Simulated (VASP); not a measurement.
# MgO (R-3m) in VASP: single point with r2SCAN

Aim: the single point of MgO with r2SCAN.

All numbers are computed with VASP 6.6.1; they aren't measurements. Logs are shortened: lines on timing, memory, paths and dates and some standing lists are left out, and cuts for length are marked.

## (1) The cell of the first run

It takes space group R-3m (No. 166, trigonal). Conventional cell: a = 2.884 Å, b = 2.884 Å, c = 7.355 Å, α = 90.00°, β = 90.00°, γ = 120.00°. Within 2.7 Å of Mg (site symmetry -3m) lie 6 O at 2.07 Å. Within 2.7 Å of O (site symmetry -3m) lie 6 Mg at 2.07 Å.

## (2) Single point, r2SCAN (epitaxial 111 strain -3.0%)

File POSCAR:

```
MgO
1.0
    0.0561362781      2.0952386711      2.0952386711
    2.0952386711      0.0561362781      2.0952386711
    2.0952386711      2.0952386711      0.0561362781
Mg O
1 1
Direct
    0.0000000000      0.0000000000      0.0000000000
    0.5000000000      0.5000000000      0.5000000000
```

File INCAR.step1:

```
ALGO = Normal
EDIFF = 1E-5
ENCUT = 920
GGA = PE
GGA_COMPAT = False
ISMEAR = 0
LASPH = True
LCHARG = False
LREAL = False
LWAVE = True
NBANDS = 15
NELM = 120
PREC = Accurate
SIGMA = 0.01
```

File INCAR.step2:

```
ALGO = Normal
EDIFF = 1E-6
ENCUT = 920
GGA_COMPAT = False
ISIF = 2
ISMEAR = 0
ISTART = 1
LASPH = True
LCHARG = True
LELF = True
LMIXTAU = True
LREAL = False
LVHAR = True
LWAVE = False
METAGGA = R2SCAN
NBANDS = 15
NELM = 120
PREC = Accurate
SIGMA = 0.01
```

File KPOINTS:

```
k-points
0
Gamma
  10 10 10
```

Potentials or basis: VASP PAW PBE potentials, release 64 (Mg_sv, O).

Started as:

```bash
$ cat potpaw_PBE.64/Mg_sv/POTCAR potpaw_PBE.64/O/POTCAR > POTCAR
$ cp INCAR.step1 INCAR
$ mpirun -np 1 vasp_std > vasp.out
$ cp INCAR.step2 INCAR
$ mpirun -np 1 vasp_std > vasp.out
```

OUTCAR:

```text
EDIFF = 1E-6
   ENCUT = 920
   ISIF = 2
   ISMEAR = 0
   ISTART = 1
   LASPH = True
   LREAL = False
   METAGGA = R2SCAN
   NELM = 120
   PREC = Accurate

 ion  position               nearest neighbor table
   1  0.000  0.000  0.000-   2 2.07   2 2.07   2 2.07   2 2.07   2 2.07   2 2.07
   2  0.500  0.500  0.500-   1 2.07   1 2.07   1 2.07   1 2.07   1 2.07   1 2.07

  LATTYP: Found a trigonal (rhomboedric) cell.
 ALAT       =     2.9636466489
 COS(alpha) =     0.5266033020

  Lattice vectors:

 A1 = (   0.0561362781,   2.0952386711,   2.0952386711)
 A2 = (   2.0952386711,   0.0561362781,   2.0952386711)
 A3 = (   2.0952386711,   2.0952386711,   0.0561362781)

Analysis of symmetry for initial positions (statically):
=====================================================================
 Subroutine PRICEL returns:
 Original cell was already a primitive cell.

 Routine SETGRP: Setting up the symmetry group for a
 trigonal (rhombohedral) supercell.

 Subroutine GETGRP returns: Found 12 space group operations
 (whereof 12 operations were pure point group operations)
 out of a pool of 12 trial point group operations.

The static configuration has the point symmetry D_3d.

Analysis of symmetry for dynamics (positions and initial velocities):
=====================================================================
 Subroutine PRICEL returns:
 Original cell was already a primitive cell.

 Routine SETGRP: Setting up the symmetry group for a
 trigonal (rhombohedral) supercell.

 Subroutine GETGRP returns: Found 12 space group operations
 (whereof 12 operations were pure point group operations)
 out of a pool of 12 trial point group operations.

The dynamic configuration has the point symmetry D_3d.

 Subroutine INISYM returns: Found 12 space group operations
 (whereof 12 operations are pure point group operations),
 and found     1 'primitive' translations

----------------------------------------------------------------------------------------

                                     Primitive cell

  volume of cell :      17.6572

  direct lattice vectors                    reciprocal lattice vectors
     0.056136278  2.095238671  2.095238671    -0.248447325  0.241964537  0.241964537
     2.095238671  0.056136278  2.095238671     0.241964537 -0.248447325  0.241964537
     2.095238671  2.095238671  0.056136278     0.241964537  0.241964537 -0.248447325

  length of vectors
     2.963646649  2.963646649  2.963646649     0.422870840  0.422870840  0.422870840

  position of ions in fractional coordinates (direct lattice)
     0.000000000  0.000000000  0.000000000
     0.500000000  0.500000000  0.500000000

  ion indices of the primitive-cell ions
   primitive index   ion index
                 1           1
                 2           2

----------------------------------------------------------------------------------------

 KPOINTS: k-points

Automatic generation of k-mesh.
 Grid dimensions read from file:
 generate k-points for:   10   10   10

 Generating k-lattice:

  Cartesian coordinates                     Fractional coordinates (reciprocal lattice)
    -0.024844732  0.024196454  0.024196454     0.100000000 -0.000000000 -0.000000000
     0.024196454 -0.024844732  0.024196454    -0.000000000  0.100000000 -0.000000000
     0.024196454  0.024196454 -0.024844732    -0.000000000 -0.000000000  0.100000000

  Length of vectors
     0.042287084  0.042287084  0.042287084

  Shift w.r.t. Gamma in fractional coordinates (k-lattice)
     0.000000000  0.000000000  0.000000000

 Subroutine IBZKPT returns following result:
 ===========================================

 Found    116 irreducible k-points:

 Following reciprocal coordinates:
            Coordinates               Weight
  0.000000  0.000000  0.000000      1.000000
  0.100000  0.000000  0.000000      6.000000
  0.200000  0.000000  0.000000      6.000000
  0.300000 -0.000000 -0.000000      6.000000
  0.400000 -0.000000 -0.000000      6.000000
  0.500000  0.000000  0.000000      3.000000
[... 16 lines left out ...]
  0.300000  0.300000 -0.000000      6.000000
  0.400000  0.300000  0.000000     12.000000
 [... further k-points ...]
   k-points           NKPTS =    116   k-points in BZ     NKDIM =    116   number of bands    NBANDS=     15
   number of dos      NEDOS =    301   number of ions     NIONS =      2
   total plane-waves  NPLWV =  27000
   dimension x,y,z NGX =    30 NGY =   30 NGZ =   30
   dimension x,y,z NGXF=    60 NGYF=   60 NGZF=   60
   ions per type =               1   1
   NGX,Y,Z   is equivalent  to a cutoff of  16.83, 16.83, 16.83 a.u.
   NGXF,Y,Z  is equivalent  to a cutoff of  33.66, 33.66, 33.66 a.u.
 SYSTEM =  unknown system
   PREC   = accura    normal or accurate (medium, high low for compatibility)
   ISTART =      1    job   : 0-new  1-cont  2-samecut
   ICHARG =      0    charge: 1-file 2-atom 10-const
   ISPIN  =      1    spin polarized calculation?
   LNONCOLLINEAR =      F non collinear calculations
   LSORBIT =      F    spin-orbit coupling
   LASPH  =      T    aspherical Exc in radial PAW
   ENCUT  =  920.0 eV  67.62 Ry    8.22 a.u.   7.33  7.33  7.33*2*pi/ulx,y,z
   NELM   =    120;   NELMIN=  2; NELMDL=  0     # of ELM steps
   EDIFF  = 0.1E-05   stopping-criterion for ELM
   LREAL  =      F    real-space projection
   EDIFFG = 0.1E-04   stopping-criterion for IOM
   NSW    =      0    number of steps for IOM
   IBRION =     -1    ionic relax: 0-MD 1-quasi-New 2-CG
   NFREE  =      0    steps in history (QN), initial steepest desc. (CG)
   ISIF   =      2    stress and relaxation
   ISYM   =      2    0-nonsym 1-usesym 2-fastsym
   POTIM  = 0.5000    time-step for ionic-motion
   TEBEG  =    0.0;   TEEND  =   0.0 temperature during run
   PSTRESS=    0.0 pullay stress
   NELECT =      16.0000    total number of electrons
   NUPDOWN=      -1.0000    fix difference up-down
   EMIN   =  10.00;   EMAX   =-10.00  energy-range for DOS
   EFERMI =   0.00;   METHOD = LEGACY
   ISMEAR =     0;   SIGMA  =   0.01  broadening in eV -4-tet -1-fermi 0-gaus
   EFERMI_NEDOS =   21; number of points for ismear=-14 and -15
   IALGO  =     38    algorithm
   IMIX   =      4    mixing-type and parameters
     AMIX     =   0.40;   BMIX     =  1.00
     AMIX_MAG =   1.60;   BMIX_MAG =  1.00
  volume/ion in A,a.u.               =       8.83        59.58
  Fermi-wavevector in a.u.,A,eV,Ry     =   1.584192  2.993689 34.146067  2.509665
  Thomas-Fermi vector in A             =   2.683848
   LORBIT       =      0    0 simple, 1 ext, 2 COOP (PROOUT), +10 PAW based schemes
   METAGGA = R2SCAN    functional components
   LHFCALC =     F    Hartree Fock is set to
   AEXX    =    0.0000 exact exchange contribution
   IVDW    =     0    specifies the selected vdW correction
   LEPSILON=     F    determine dielectric tensor
   LRPA    =     F    only Hartree local field effects (RPA)
 non-spin polarized calculation
 Gauss-broadening in eV      SIGMA  =   0.01
  energy-cutoff  :      920.00
  volume of cell :       17.66
 maximum number of plane-waves:      1130
 NGX is ok and might be reduce to    30

 number of electron      16.0000001 magnetization

 Free energy of the ion-electron system (eV)
  ---------------------------------------------------
  ext. energy  EPLUGINS =         0.00000000
  ---------------------------------------------------
  free energy    TOTEN  =       -16.10356670 eV

  energy without entropy =      -16.10356670  energy(sigma->0) =      -16.10356670

 E-fermi :   3.3346     XC(G=0): -12.3595

 val. band max:        3.0349905986   @ k =   0.0000   0.0000   0.0000
 cond. band min:       9.1178938434   @ k =   0.0000   0.0000   0.0000
 fundamental gap:      6.0829032448
 Fermi energy:         3.3345917958

 k-point     1 :       0.0000    0.0000    0.0000
  band No.  band energies     occupation
      1     -71.8614      2.00000
      2     -36.9476      2.00000
      3     -36.9476      2.00000
      4     -36.9309      2.00000
      5     -15.5643      2.00000
      6       2.6955      2.00000
      7       3.0350      2.00000
      8       3.0350      2.00000
      9       9.1179      0.00000
     10      19.3415      0.00000
     11      20.5327      0.00000
     12      20.5327      0.00000
     13      24.3500      0.00000
     14      26.2980      0.00000
     15      26.2980      0.00000

 k-point     2 :       0.1000    0.0000    0.0000
  band No.  band energies     occupation
      1     -71.8603      2.00000
      2     -36.9580      2.00000
      3     -36.9489      2.00000
      4     -36.9322      2.00000
      5     -15.4429      2.00000
      6       2.3293      2.00000
      7       2.6798      2.00000
      8       2.9524      2.00000
      9       9.7267      0.00000
     10      18.9416      0.00000
     11      19.8475      0.00000
     12      20.7917      0.00000
     13      25.4696      0.00000
     14      25.7580      0.00000
     15      26.2668      0.00000

 k-point     3 :       0.2000    0.0000    0.0000
  band No.  band energies     occupation
      1     -71.8575      2.00000
      2     -36.9857      2.00000
      3     -36.9521      2.00000
      4     -36.9346      2.00000
      5     -15.1097      2.00000
      6       0.9742      2.00000
      7       2.4655      2.00000
      8       2.7435      2.00000
      9      10.9145      0.00000
     10      17.4629      0.00000
     11      20.4321      0.00000
     12      21.2976      0.00000
     13      24.6389      0.00000
     14      25.2777      0.00000
     15      27.6306      0.00000

 k-point     4 :       0.3000   -0.0000   -0.0000
  band No.  band energies     occupation
      1     -71.8539      2.00000
      2     -37.0201      2.00000
      3     -36.9562      2.00000
      4     -36.9372      2.00000
      5     -14.6607      2.00000
      6      -0.4461      2.00000
      7       2.2384      2.00000
      8       2.4983      2.00000
      9      11.7742      0.00000
     10      16.9385      0.00000
     11      20.7946      0.00000
     12      21.4210      0.00000
     13      24.9203      0.00000
     14      25.9677      0.00000
     15      27.0923      0.00000
[... 307 lines left out ...]
 k-point    22 :      -0.2000    0.2000    0.0000
  band No.  band energies     occupation
      1     -71.8526      2.00000
      2     -37.0179      2.00000
      3     -36.9718      2.00000
      4     -36.9372      2.00000
      5     -14.5275      2.00000
      6      -0.2815      2.00000
      7       1.5380      2.00000
      8       2.3028      2.00000
      9      12.8483      0.00000
     10      16.1686      0.00000
     11      19.8918      0.00000
     12      22.4537      0.00000
     13      22.6758      0.00000
     14      26.7361      0.00000
     15      30.2694      0.00000

 k-point    23 :       0.3000    0.3000   -0.0000
  band No.  band energies     occupation
      1     -71.8520      2.00000
      2     -37.0077      2.00000
      3     -36.9696      2.00000
      4     -36.9559      2.00000
      5     -14.4835      2.00000
      6      -0.3703      2.00000
      7       1.7595      2.00000
      8       2.0710      2.00000
      9      13.3584      0.00000
     10      14.4854      0.00000
     11      19.2639      0.00000
     12      22.6120      0.00000
     13      23.2054      0.00000
     14      29.1322      0.00000
     15      33.0425      0.00000

 k-point    24 :       0.4000    0.3000    0.0000
  band No.  band energies     occupation
      1     -71.8498      2.00000
      2     -37.0206      2.00000
      3     -36.9771      2.00000
      4     -36.9591      2.00000
      5     -14.2168      2.00000
      6      -0.8190      2.00000
      7       1.5869      2.00000
      8       1.6708      2.00000
      9      13.7025      0.00000
     10      14.7011      0.00000
     11      18.3859      0.00000
     12      22.9701      0.00000
     13      23.7592      0.00000
     14      29.9295      0.00000
     15      32.5446      0.00000

 [... further k-points ...]

------------------------ aborting loop because EDIFF is reached ----------------------------------------

  FORCE on cell =-STRESS in cart. coord.  units (eV):
  Direction    XX          YY          ZZ          XY          YZ          ZX
  --------------------------------------------------------------------------------------
  -------------------------------------------------------------------------------------
  Total        1.1198680      1.1198680      1.1198680     -0.5148626     -0.5148626     -0.5148626
  in kB      101.6147167    101.6147167    101.6147167    -46.7176651    -46.7176651    -46.7176651
  external PRESSURE =     101.6147167 kB  Pullay stress =       0.0000000 kB

 VOLUME and BASIS-vectors are now :
 -----------------------------------------------------------------------------
  energy-cutoff  :      920.00
  volume of cell :       17.66
      direct lattice vectors                 reciprocal lattice vectors
     0.056136278  2.095238671  2.095238671    -0.248447325  0.241964537  0.241964537
     2.095238671  0.056136278  2.095238671     0.241964537 -0.248447325  0.241964537
     2.095238671  2.095238671  0.056136278     0.241964537  0.241964537 -0.248447325

 POSITION                                       TOTAL-FORCE (eV/Angst)
 -----------------------------------------------------------------------------------
      0.00000      0.00000      0.00000         0.000000      0.000000     -0.000000
      2.12331      2.12331      2.12331        -0.000000     -0.000000      0.000000
 -----------------------------------------------------------------------------------
    total drift:                                0.000000      0.000000      0.000000

  FREE ENERGIE OF THE ION-ELECTRON SYSTEM (eV)
  ---------------------------------------------------
  free  energy   TOTEN  =       -16.1035666981 eV

  energy  without entropy=      -16.1035666981  energy(sigma->0) =      -16.10356670
```

Wall time 2.3 min (1 thread of Intel Xeon 6975P-C (Granite Rapids), shared host); peak memory 0.21 GiB.

What came out:

| Quantity | Value |
| --- | --- |
| Free energy | -16.1036 eV |
| Pressure | 10.2 GPa |
| Band gap on the k mesh | 6.08 eV |

Stress tensor (GPa, compression positive):
```
10.16 -4.67 -4.67
-4.67 10.16 -4.67
-4.67 -4.67 10.16
```

Caveat: the cell differs from its parent crystal (epitaxial 111 strain -3.0%); the cell stands under pressure; the PAW data sets were made with another functional, which shifts forces and pressure a little.
